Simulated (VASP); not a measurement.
# Si48H20CO: single point with revPBE+D3(BJ)

Si48H20CO, a slab with vacuum:

```
Si H O C
1.0
     7.68059    7.68059    0.00000
    -7.68059    7.68059    0.00000
     0.00000    0.00000   23.42765
Si H O C
48 20 1 1
Direct
  0.69936 0.29908 0.40704
  0.82061 0.68052 0.41010
  0.06146 0.94360 0.40937
  0.30601 0.19281 0.43071
  0.96772 0.53690 0.44063
  0.21353 0.78536 0.42506
  0.46262 0.03373 0.44407
  0.55153 0.44616 0.41833
  0.88086 0.39043 0.37687
  0.87798 0.87309 0.37447
  0.13600 0.12675 0.37546
  0.37626 0.36406 0.37713
  0.11478 0.62443 0.37705
  0.37526 0.88893 0.37894
  0.60658 0.11814 0.37834
  0.62767 0.62076 0.37526
  0.00135 0.25254 0.32260
  0.00565 0.74842 0.31272
  0.25117 0.99660 0.31415
  0.49931 0.24907 0.31475
  0.24904 0.49807 0.32395
  0.49823 0.75462 0.32360
  0.74490 0.00174 0.32226
  0.75158 0.49850 0.31313
  0.87369 0.12648 0.26445
  0.87693 0.62519 0.25727
  0.12544 0.87687 0.25681
  0.37493 0.12356 0.25778
  0.12662 0.37478 0.26282
  0.37457 0.62549 0.26509
  0.62505 0.87371 0.26281
  0.62237 0.37504 0.25829
  0.75040 0.24949 0.20299
  0.74915 0.75102 0.20229
  0.99691 0.00326 0.20283
  0.24930 0.25064 0.20235
  0.00281 0.49794 0.20211
  0.25192 0.74813 0.20278
  0.50160 0.99767 0.20219
  0.49713 0.50272 0.20310
  0.87500 0.37500 0.14551
  0.87500 0.87500 0.14551
  0.12500 0.12500 0.14551
  0.37500 0.37500 0.14551
  0.12500 0.62500 0.14551
  0.37500 0.87500 0.14551
  0.62500 0.12500 0.14551
  0.62500 0.62500 0.14551
  0.95163 0.29837 0.10671
  0.79837 0.45163 0.10671
  0.95163 0.79837 0.10671
  0.79837 0.95163 0.10671
  0.20163 0.04837 0.10671
  0.04837 0.20163 0.10671
  0.45163 0.29837 0.10671
  0.29837 0.45163 0.10671
  0.20163 0.54837 0.10671
  0.04837 0.70163 0.10671
  0.45163 0.79837 0.10671
  0.29837 0.95163 0.10671
  0.70163 0.04837 0.10671
  0.54837 0.20163 0.10671
  0.70163 0.54837 0.10671
  0.54837 0.70163 0.10671
  0.26342 0.78475 0.57759
  0.34193 0.88576 0.52911
  0.17953 0.90157 0.54005
  0.25739 0.23563 0.48750
  0.23244 0.74635 0.49315
  0.25582 0.83475 0.53705
```

```
Program                : VASP 6.6.1
Task                   : single point
Functional             : revPBE
Dispersion             : D3(BJ)
Potentials or basis    : VASP PAW PBE potentials, release 64 (Si, H, O, C)
Cutoff                 : 520 eV
k mesh                 : 1 × 1 × 1
Occupations            : gaussian, width 0.03 eV
Spin                   : no spin polarisation
Dipole correction      : no
Further INCAR settings : LREAL = Auto; ALGO = Normal; EDIFF = 1e-06; NBANDS = 152; NELMDL = -8
```

| Quantity | Value |
| --- | --- |
| Largest force | 0.324 eV/Å |
| Dispersion energy per atom | -0.367 eV |

Forces on the atoms (eV/Å):
```
Si   0.098  0.010  0.108
Si  -0.148 -0.001  0.128
Si  -0.105 -0.014  0.098
Si  -0.021  0.004 -0.033
Si   0.078  0.002  0.000
Si   0.047 -0.013 -0.177
Si   0.007 -0.001 -0.039
Si  -0.065  0.005  0.030
Si   0.055  0.020 -0.095
Si  -0.045  0.011 -0.083
Si  -0.013  0.040 -0.067
Si  -0.014 -0.028 -0.071
Si   0.036  0.022 -0.091
Si   0.009  0.000 -0.061
Si   0.016 -0.046 -0.080
Si  -0.044 -0.021 -0.079
Si  -0.003  0.005 -0.025
Si   0.056  0.008 -0.134
Si   0.030  0.058 -0.085
Si  -0.024 -0.073 -0.102
Si  -0.002 -0.006 -0.018
Si  -0.001  0.005 -0.022
Si  -0.002 -0.006 -0.026
Si   0.010  0.000 -0.162
Si  -0.004  0.002  0.013
Si   0.005 -0.002  0.026
Si   0.004 -0.002  0.030
Si   0.006  0.002  0.036
Si  -0.001  0.003  0.005
Si  -0.001 -0.002  0.010
Si   0.004 -0.002  0.004
Si   0.000  0.002  0.026
Si  -0.005  0.001  0.048
Si   0.003  0.001  0.053
Si   0.008 -0.001  0.048
Si   0.003 -0.002  0.049
Si  -0.003  0.001  0.049
Si  -0.004 -0.001  0.043
Si  -0.004 -0.002  0.046
Si   0.007  0.000  0.045
Si   0.208 -0.015 -0.023
Si  -0.261  0.023 -0.053
Si  -0.268  0.006 -0.058
Si  -0.232  0.022 -0.030
Si   0.271  0.062 -0.114
Si   0.291 -0.050 -0.116
Si   0.217  0.002 -0.031
Si  -0.218 -0.042 -0.013
H   -0.298 -0.023  0.024
H    0.286  0.007  0.086
H   -0.281  0.031  0.100
H    0.293 -0.005  0.017
H   -0.285 -0.037  0.096
H    0.303  0.010  0.012
H   -0.285  0.034  0.088
H    0.318 -0.024  0.021
H   -0.322  0.029  0.007
H    0.287  0.006  0.088
H   -0.319 -0.020 -0.002
H    0.287 -0.009  0.089
H   -0.292  0.012  0.014
H    0.286 -0.002  0.086
H   -0.282 -0.027  0.093
H    0.307  0.022  0.031
H    0.009 -0.014  0.028
H   -0.005 -0.010 -0.013
H   -0.015  0.000 -0.005
H    0.002 -0.001 -0.002
O    0.113 -0.139 -0.060
C   -0.084  0.174  0.196
```

Levels at points of the mesh, in eV from the Fermi level:
```csv
k point,band 108,band 109,band 110,band 111,band 112,band 113,band 114,band 115
"(0.00, 0.00, 0.00)",-0.68,-0.54,-0.25,-0.15,0.33,0.47,0.91,0.99
```

It took 31 min on 1 thread of Oxide Virtual Turin-like Processor (shared host), peak memory 2 GiB.

Caveat: the k points lie up to 0.58 Å⁻¹ apart; there is no dipole correction, which matters where the two faces differ; the PAW data sets were made with another functional, which shifts forces and pressure a little.
